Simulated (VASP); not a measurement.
# C: single point with r2SCAN

Crystal: C.

```
C
1.0
     0.00000    1.78014    1.78014
     1.78014    0.00000    1.78014
     1.78014    1.78014    0.00000
C
2
Direct
  0.00000 0.00000 0.00000
  0.25000 0.25000 0.25000
```

```yaml
Program: VASP 6.6.1
Task: single point
Functional: r2SCAN
Potentials_or_basis: VASP PAW PBE potentials, release 64 (C)
Cutoff: 660 eV
k_mesh: 12 × 12 × 12
Occupations: gaussian, width 0.02 eV
Spin: no spin polarisation
```

* Pressure: 0.1 GPa
* Band gap on the k mesh: 4.36 eV (least direct gap 5.85 eV)

Levels at points of the mesh, in eV from the valence-band top:
| k point | band 1 | band 2 | band 3 | band 4 | band 5 | band 6 | band 7 | band 8 | band 9 |
| --- | --- | --- | --- | --- | --- | --- | --- | --- | --- |
| (0.00, 0.00, 0.00) | -22.77 | 0.00 | 0.00 | 0.00 | 5.85 | 5.85 | 5.85 | 13.95 | 20.47 |
| (0.50, 0.00, 0.00) | -16.79 | -14.11 | -2.99 | -2.99 | 8.90 | 8.90 | 9.20 | 16.75 | 23.29 |
| (0.50, 0.50, 0.00) | -13.63 | -13.63 | -6.69 | -6.69 | 5.01 | 5.01 | 17.96 | 17.96 | 24.72 |

It took 35 s on 1 thread of Intel Xeon 8481C (shared host), peak memory 0.14 GiB.

Caveat: the PAW data sets were made with another functional, which shifts forces and pressure a little. r2SCAN opens gaps a little over a GGA but as a rule still falls short of measured ones.
